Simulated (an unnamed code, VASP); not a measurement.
Two plane-wave programs on Mn3Ag

The input INCAR:

```
SYSTEM = Mn3Ag
  ALGO = Fast
  EDIFF = 1E-6
  EDIFFG = -0.01
  ENCUT = 600
  GGA = PE
  IBRION = 2
  ISIF = 3
  ISMEAR = 0
  ISPIN = 2
  KPAR = 4
  LASPH = .True.
  LCHARG = .False.
  LMAXMIX = 4
  LORBIT = 11
  LREAL = .False.
  LWAVE = .False.
  MAGMOM = 4 4 -4 0
  NELM = 150
  NSW = 80
  PREC = Accurate
  SIGMA = 0.1
```

KPOINTS

```
k-points
0
Gamma
  12 12 12
  0 0 0
```

POSCAR

```
Mn3Ag
1.0
    0.0000000000      3.1142110438      3.1142110438
    3.1142110438      0.0000000000      3.1142110438
    3.1142110438      3.1142110438      0.0000000000
Mn Ag
3 1
Direct
    0.2500000000      0.2500000000      0.2500000000
    0.7500000000      0.7500000000      0.7500000000
    0.5000000000      0.5000000000      0.5000000000
    0.0000000000      0.0000000000      0.0000000000
```

Input for the unnamed code:

```yaml
crystal:
  lattice:
    - [0.0, 3.1142110438, 3.1142110438]
    - [3.1142110438, 0.0, 3.1142110438]
    - [3.1142110438, 3.1142110438, 0.0]
  atoms:
    - { symbol: Mn, position: [0.25, 0.25, 0.25], spin: 4.0 }
    - { symbol: Mn, position: [0.75, 0.75, 0.75], spin: 4.0 }
    - { symbol: Mn, position: [0.5, 0.5, 0.5], spin: -4.0 }
    - { symbol: Ag, position: [0.0, 0.0, 0.0] }
basis:
  ecutwfc: 420
kpoints:
  mp_grid: { grid: [12, 12, 12] }
hamiltonian:
  xc: pbe
scf:
  occupations: { method: gaussian, width: 0.1 }
  lower_state_search: "off"
output:
  forces: true
  stress: true
  eigenvalues: true
  populations: true
magnetization:
  spin_polarized: true
relax:
  adjacent_minimum: "off"
  f_tol: 0.01
  max_steps: 60
  cell: { stress_tol: 0.05 }
```

Alike in both runs: task relaxation of cell and atoms; functional PBE; k mesh 12 × 12 × 12; occupations gaussian, width 0.1 eV; collinear spin.

|  | VASP | unnamed code |
| --- | --- | --- |
| version | VASP 6.6.1 | unnamed code |
| potentials or method | VASP PAW PBE potentials, release 64 (Mn_pv, Ag) | scalar-relativistic, plane waves, PAW |
| plane-wave cutoff (eV) | 600 | 420 |
| valence electrons in the cell | 50 | 64 |

|  | VASP | unnamed code | unnamed code less VASP |
| --- | --- | --- | --- |
| gap on the k mesh at the Fermi level, each at its own relaxed structure (eV) | none | none | - |
| net moment per atom (μB) | 1.02 | 1.02 | 0.000 |
| size of the moment on the site where the two differ most (μB) | 0.05 | 0.07 | +0.019 |
| relaxed volume (Å³/atom) | 15.10 | 15.10 | 0.000 |
| relaxed length of the cell vector where the two differ most in proportion (Å) | 4.404 | 4.404 | 0.0000 |

Site moments also hang on the region over which each program counts them. A gap of «none» marks a metal or a gap that the smearing closes. VASP's potentials hold 50 valence electrons a cell and the unnamed code's 64, so a difference there can come from the potentials and not from the codes.

Noted on VASP's run: the relaxation stopped at its first step, so nothing moved.

Run times:

- unnamed code: 44 s of wall time on 1 thread of an Arm Neoverse V2, started by `dft run input.yaml --threads 1 --pin off --max-ram 2560MiB --backend cpu --events-out ev --progress --plain --runs-dir out`.

Each run was timed once on a shared host, so it is rough. The unnamed code's time covers its whole relaxation, of 2 steps. The unnamed code was a development build. These times show the scale of the cost.
